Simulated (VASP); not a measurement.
# Ti23O48 (a cell with a defect) in VASP: single point with PBEsol

Aim: the single point of Ti23O48 (a cell with a defect) with PBEsol.

All numbers are computed with VASP 6.6.1; they aren't measurements. Logs are shortened: lines on timing, memory, paths and dates and some standing lists are left out, and cuts for length are marked.

## Step 1: The cell of the first run

The cell holds a defect, 71 atoms: a = 9.183 Å, b = 9.183 Å, c = 8.817 Å, α = 90.00°, β = 90.00°, γ = 90.00°.

## Step 2: Single point, PBEsol

INCAR

```
  PREC = Accurate
  ENCUT = 520
  EDIFF = 1E-6
  ISMEAR = -1
  SIGMA = 0.05
  LREAL = Auto
  LASPH = True
  NELM = 120
  ALGO = Normal
  ISIF = 2
  LWAVE = False
  LCHARG = True
  GGA = PS
  LELF = True
  LVHAR = True
  NBANDS = 323
  NELECT = 568.0
  GGA_COMPAT = False
```

KPOINTS

```
Automatic mesh
0
Gamma
  1 1 1
```

POSCAR

```
Ti23O48
1.0
    9.1828280000      0.0000000000      0.0000000000
    0.0000000000      9.1828280000      0.0000000000
    0.0000000000      0.0000000000      8.8166120000
Ti O
23 48
Direct
    0.0047800000      0.0046490000      0.9891160000
    0.0011840000      0.0010800000      0.3220860000
    0.0030530000      0.0029990000      0.6565680000
    0.9923190000      0.4920380000      0.9930620000
    0.9932360000      0.4934210000      0.3268730000
    0.9932170000      0.4928440000      0.6605660000
    0.4920980000      0.9921960000      0.9931230000
    0.4928140000      0.9936860000      0.3269600000
    0.4929590000      0.9929860000      0.6606610000
    0.5035790000      0.5033000000      0.0154000000
    0.5046790000      0.5046060000      0.6551970000
    0.2574060000      0.2577120000      0.1648500000
    0.2570290000      0.2571800000      0.4884560000
    0.2510140000      0.2508470000      0.8261820000
    0.2497940000      0.7384460000      0.1658630000
    0.2505880000      0.7403970000      0.4989710000
    0.2504000000      0.7366470000      0.8323800000
    0.7386220000      0.2496030000      0.1657830000
    0.7405430000      0.2505540000      0.4988370000
    0.7368590000      0.2502050000      0.8322530000
    0.7454690000      0.7458260000      0.1672230000
    0.7450560000      0.7452590000      0.4905400000
    0.7592500000      0.7590510000      0.8301990000
    0.1541900000      0.1541870000      0.0026930000
    0.1522850000      0.1522620000      0.3368820000
    0.1530750000      0.1530230000      0.6717770000
    0.1461210000      0.6561260000      0.0005390000
    0.1505730000      0.6522180000      0.3359190000
    0.1459380000      0.6559160000      0.6707580000
    0.6561780000      0.1460670000      0.0005590000
    0.6521680000      0.1506440000      0.3358730000
    0.6559180000      0.1459320000      0.6707660000
    0.6538500000      0.6538780000      0.0006610000
    0.6586630000      0.6586830000      0.3333280000
    0.6546000000      0.6545440000      0.6710470000
    0.3486380000      0.3486570000      0.0003570000
    0.3438410000      0.3437770000      0.3325000000
    0.3485140000      0.3484470000      0.6694950000
    0.3446270000      0.8539630000      0.0014120000
    0.3471420000      0.8493040000      0.3362430000
    0.3447380000      0.8542320000      0.6724290000
    0.8540680000      0.3445950000      0.0014470000
    0.8492170000      0.3472960000      0.3362310000
    0.8542910000      0.3447270000      0.6724850000
    0.8483170000      0.8483470000      0.0026970000
    0.8498620000      0.8498600000      0.3368540000
    0.8497860000      0.8497920000      0.6695920000
    0.0993410000      0.4048910000      0.1692320000
    0.0995430000      0.4046440000      0.5022500000
    0.1009700000      0.4057100000      0.8357320000
    0.0985780000      0.9033780000      0.1690930000
    0.0991400000      0.9032930000      0.5038540000
    0.0987080000      0.9031560000      0.8367820000
    0.6071920000      0.3942430000      0.1503580000
    0.6078300000      0.3940070000      0.5217600000
    0.6000040000      0.4004230000      0.8361980000
    0.5964450000      0.9020150000      0.1692190000
    0.5961080000      0.9013720000      0.5022930000
    0.5965390000      0.9009130000      0.8356860000
    0.4047740000      0.0993520000      0.1690840000
    0.4046860000      0.0995320000      0.5023190000
    0.4057290000      0.1008980000      0.8357960000
    0.3942390000      0.6071270000      0.1503530000
    0.3940240000      0.6076960000      0.5216100000
    0.4004640000      0.6000010000      0.8360820000
    0.9033830000      0.0986140000      0.1691670000
    0.9032690000      0.0991790000      0.5038880000
    0.9031450000      0.0987200000      0.8368160000
    0.9020000000      0.5965870000      0.1690410000
    0.9014150000      0.5961350000      0.5023600000
    0.9009480000      0.5965230000      0.8357170000
```

Potentials or basis: VASP PAW PBE potentials, release 64 (Ti_sv, O).

Command:

```
cat potpaw_PBE.64/Ti_sv/POTCAR potpaw_PBE.64/O/POTCAR > POTCAR
mpirun -np 1 vasp_gam > vasp.out
```

OUTCAR:

```text
PREC = Accurate
   ENCUT = 520
   EDIFF = 1E-6
   ISMEAR = -1
   LREAL = Auto
   LASPH = True
   NELM = 120
   ISIF = 2
   GGA = PS
   NELECT = 568.0

 ion  position               nearest neighbor table
   1  0.005  0.005  0.989-  53 1.85  68 1.85  24 1.94  51 2.03  66 2.03  45 2.03
   2  0.001  0.001  0.322-  51 1.85  66 1.85  25 1.97  46 1.97  52 2.05  67 2.05
   3  0.003  0.003  0.657-  52 1.85  67 1.85  26 1.95  47 1.99  53 2.03  68 2.03
   4  0.992  0.492  0.993-  42 1.86  50 1.88  71 1.88  69 2.00  48 2.00  27 2.07
   5  0.993  0.493  0.327-  69 1.88  48 1.88  43 1.89  70 2.00  49 2.00  28 2.05
   6  0.993  0.493  0.661-  44 1.87  70 1.89  49 1.89  50 2.00  71 2.00  29 2.05
   7  0.492  0.992  0.993-  39 1.86  59 1.88  62 1.88  57 2.00  60 2.00  30 2.07
   8  0.493  0.994  0.327-  60 1.88  57 1.88  40 1.89  61 2.00  58 2.00  31 2.06
   9  0.493  0.993  0.661-  41 1.87  58 1.89  61 1.89  59 2.00  62 2.00  32 2.05
  10  0.504  0.503  0.015-  54 1.82  63 1.83  33 1.96  36 2.01  56 2.04  65 2.05
  11  0.505  0.505  0.655-  55 1.82  64 1.82  35 1.95  38 2.03  65 2.06  56 2.06
  12  0.257  0.258  0.165-  37 1.85  36 1.87  24 1.96  48 1.98  60 1.99  25 2.04  13 2.85
  13  0.257  0.257  0.488-  37 1.78  25 1.91  49 1.98  61 1.99  38 1.99  26 2.11  12 2.85
  14  0.251  0.251  0.826-  26 1.86  38 1.87  62 1.98  50 1.98  36 1.99  24 2.00
  15  0.250  0.738  0.166-  63 1.80  27 1.90  28 1.92  39 2.00  40 2.02  51 2.05
  16  0.251  0.740  0.499-  64 1.81  28 1.89  29 1.95  40 1.96  52 2.04  41 2.04
  17  0.250  0.737  0.832-  65 1.86  29 1.87  27 1.91  41 1.98  39 2.03  53 2.07
[... 40 lines left out ...]
  58  0.596  0.901  0.502-   9 1.89  22 1.98   8 2.00
  59  0.597  0.901  0.836-   7 1.88  23 1.98   9 2.00
  60  0.405  0.099  0.169-   8 1.88  12 1.99   7 2.00
  61  0.405  0.100  0.502-   9 1.89  13 1.99   8 2.00
  62  0.406  0.101  0.836-   7 1.88  14 1.98   9 2.00
  63  0.394  0.607  0.150-  15 1.80  10 1.83
  64  0.394  0.608  0.522-  16 1.81  11 1.82
  65  0.400  0.600  0.836-  17 1.86  10 2.05  11 2.06
  66  0.903  0.099  0.169-   2 1.85   1 2.03  18 2.05
  67  0.903  0.099  0.504-   3 1.85  19 2.04   2 2.05
  68  0.903  0.099  0.837-   1 1.85   3 2.03  20 2.07
  69  0.902  0.597  0.169-   5 1.88  21 1.99   4 2.00
  70  0.901  0.596  0.502-   6 1.89  22 1.99   5 2.00
  71  0.901  0.597  0.836-   4 1.88  23 1.98   6 2.00

  LATTYP: Found a simple tetragonal cell.
 ALAT       =     9.1828280000
 C/A-ratio  =     0.9601194752

  Lattice vectors:

 A1 = (   9.1828280000,   0.0000000000,   0.0000000000)
 A2 = (   0.0000000000,   9.1828280000,   0.0000000000)
 A3 = (   0.0000000000,   0.0000000000,   8.8166120000)

Analysis of symmetry for initial positions (statically):
[... 247 lines left out ...]
   POTIM  = 0.5000    time-step for ionic-motion
   TEBEG  =    0.0;   TEEND  =   0.0 temperature during run
   PSTRESS=    0.0 pullay stress
   NELECT =     568.0000    total number of electrons
   NUPDOWN=      -1.0000    fix difference up-down
   EMIN   =  10.00;   EMAX   =-10.00  energy-range for DOS
   EFERMI =   0.00;   METHOD = LEGACY
   ISMEAR =    -1;   SIGMA  =   0.05  broadening in eV -4-tet -1-fermi 0-gaus
   EFERMI_NEDOS =   21; number of points for ismear=-14 and -15
   IALGO  =     38    algorithm
   IMIX   =      4    mixing-type and parameters
     AMIX     =   0.40;   BMIX     =  1.00
     AMIX_MAG =   1.60;   BMIX_MAG =  1.00
  volume/ion in A,a.u.               =      10.47        70.66
  Fermi-wavevector in a.u.,A,eV,Ry     =   1.496601  2.828166 30.474532  2.239815
  Thomas-Fermi vector in A             =   2.608597
   LORBIT       =      0    0 simple, 1 ext, 2 COOP (PROOUT), +10 PAW based schemes
   GGA     = PS    functional components
   LHFCALC =     F    Hartree Fock is set to
   AEXX    =    0.0000 exact exchange contribution
   IVDW    =     0    specifies the selected vdW correction
   LEPSILON=     F    determine dielectric tensor
   LRPA    =     F    only Hartree local field effects (RPA)
 non-spin polarized calculation
  energy-cutoff  :      520.00
  volume of cell :      743.45
 maximum number of plane-waves:      9999
 NGX is ok and might be reduce to    70

 number of electron     567.9999992 magnetization

 Free energy of the ion-electron system (eV)
  ---------------------------------------------------
  ext. energy  EPLUGINS =         0.00000000
  ---------------------------------------------------
  free energy    TOTEN  =      -632.59838634 eV

  energy without entropy =     -632.59838631  energy(sigma->0) =     -632.59838632

 E-fermi :   5.4693     XC(G=0): -11.6563

 val. band max:        4.5338241610   @ k =   0.0000   0.0000   0.0000
 cond. band min:       6.4073506967   @ k =   0.0000   0.0000   0.0000
 fundamental gap:      1.8735265358
 Fermi energy:         5.4693320616

 k-point     1 :       0.0000    0.0000    0.0000
  band No.  band energies     occupation
      1     -52.2035      2.00000
      2     -52.2030      2.00000
      3     -52.1387      2.00000
      4     -52.1377      2.00000
      5     -52.1123      2.00000
      6     -52.1111      2.00000
[... 288 lines left out ...]
    295       6.9762      0.00000
    296       6.9816      0.00000
 [bands above 296 left out]

------------------------ aborting loop because EDIFF is reached ----------------------------------------

  FORCE on cell =-STRESS in cart. coord.  units (eV):
  Direction    XX          YY          ZZ          XY          YZ          ZX
  --------------------------------------------------------------------------------------
  -------------------------------------------------------------------------------------
  Total       55.4813877     55.4762680     56.0135198     -0.5363885      0.2737581      0.2715385
  in kB      119.5647801    119.5537467    120.7115475     -1.1559403      0.5899605      0.5851772
  external PRESSURE =     119.9433581 kB  Pullay stress =       0.0000000 kB

 VOLUME and BASIS-vectors are now :
 -----------------------------------------------------------------------------
  energy-cutoff  :      520.00
  volume of cell :      743.45
      direct lattice vectors                 reciprocal lattice vectors
     9.182828000  0.000000000  0.000000000     0.108898914  0.000000000  0.000000000
     0.000000000  9.182828000  0.000000000     0.000000000  0.108898914  0.000000000
     0.000000000  0.000000000  8.816612000     0.000000000  0.000000000  0.113422253

 POSITION                                       TOTAL-FORCE (eV/Angst)
 -----------------------------------------------------------------------------------
      0.04389      0.04269      8.72065        -0.009287     -0.006496      0.056460
      0.01087      0.00992      2.83971        -0.012197     -0.009129      0.029849
      0.02804      0.02754      5.78871        -0.010120     -0.005886      0.032778
      9.11229      4.51830      8.75544         0.027032      0.024937      0.024085
      9.12072      4.53100      2.88191         0.025019      0.026391      0.028834
      9.12054      4.52570      5.82395         0.015802      0.019007      0.037883
[... 63 lines left out ...]
      8.27754      5.47421      4.42911        -0.021555      0.020506     -0.016016
      8.27325      5.47777      7.36819        -0.023086      0.024602     -0.013433
 -----------------------------------------------------------------------------------
    total drift:                                0.015795      0.005433     -0.011723

  FREE ENERGIE OF THE ION-ELECTRON SYSTEM (eV)
  ---------------------------------------------------
  free  energy   TOTEN  =      -632.5983863381 eV

  energy  without entropy=     -632.5983863084  energy(sigma->0) =     -632.59838632
```

Wall time 14 min (1 thread of Oxide Virtual Turin-like, shared host); peak memory 0.66 GiB.

Results:

```
Free energy   : -632.5984 eV
Largest force : 0.123 eV/Å
```

Forces in eV/Å, atoms in the order of the input:
```
Ti  -0.009 -0.006  0.056
Ti  -0.012 -0.009  0.030
Ti  -0.010 -0.006  0.033
Ti   0.027  0.025  0.024
Ti   0.025  0.026  0.029
Ti   0.016  0.019  0.038
Ti   0.027  0.027  0.022
Ti   0.022  0.030  0.021
Ti   0.025  0.024  0.032
Ti  -0.005 -0.008 -0.058
Ti  -0.001 -0.009  0.063
Ti  -0.041 -0.047 -0.040
Ti  -0.029 -0.034  0.081
Ti   0.008  0.013  0.025
Ti  -0.040  0.067  0.007
Ti  -0.032  0.046  0.003
Ti  -0.013  0.047  0.016
Ti   0.063 -0.037  0.009
Ti   0.047 -0.033  0.004
Ti   0.050 -0.005  0.011
Ti   0.034  0.028 -0.031
Ti   0.039  0.034  0.069
Ti  -0.029 -0.025  0.024
O   -0.007 -0.006  0.000
O   -0.014 -0.014 -0.008
O   -0.014 -0.013 -0.026
O   -0.032 -0.024 -0.001
O   -0.028 -0.027 -0.004
O   -0.030 -0.023 -0.014
O   -0.026 -0.032 -0.001
O   -0.026 -0.030 -0.002
O   -0.023 -0.031 -0.016
O   -0.013 -0.011 -0.022
O   -0.079 -0.082 -0.018
O   -0.016 -0.014  0.008
O    0.027  0.028 -0.018
O    0.086  0.085 -0.022
O    0.029  0.030 -0.008
O   -0.019 -0.015 -0.002
O   -0.008 -0.007 -0.001
O   -0.019 -0.015 -0.002
O   -0.017 -0.017 -0.001
O   -0.005 -0.009 -0.002
O   -0.013 -0.017 -0.003
O    0.017  0.018  0.018
O    0.015  0.015 -0.004
O    0.025  0.024 -0.027
O    0.025 -0.021 -0.013
O    0.027 -0.019 -0.015
O    0.021 -0.020 -0.011
O    0.032 -0.030 -0.021
O    0.032 -0.034 -0.019
O    0.035 -0.034 -0.025
O   -0.018  0.025  0.038
O   -0.014  0.020 -0.040
O   -0.018  0.020 -0.006
O    0.020 -0.018 -0.011
O    0.019 -0.019 -0.015
O    0.023 -0.023 -0.013
O   -0.020  0.025 -0.013
O   -0.021  0.025 -0.014
O   -0.019  0.020 -0.012
O    0.029 -0.021  0.036
O    0.020 -0.013 -0.036
O    0.020 -0.020 -0.001
O   -0.030  0.032 -0.020
O   -0.032  0.031 -0.019
O   -0.033  0.033 -0.024
O   -0.021  0.019 -0.011
O   -0.022  0.021 -0.016
O   -0.023  0.025 -0.013
```

Caveat: the k points lie up to 0.71 Å⁻¹ apart; the cell carries a net charge on a neutralising background, which shifts energy and pressure; the cell is charged against a uniform background, so pressure and absolute levels hang on convention; the PAW data sets were made with another functional, which shifts forces and pressure a little.
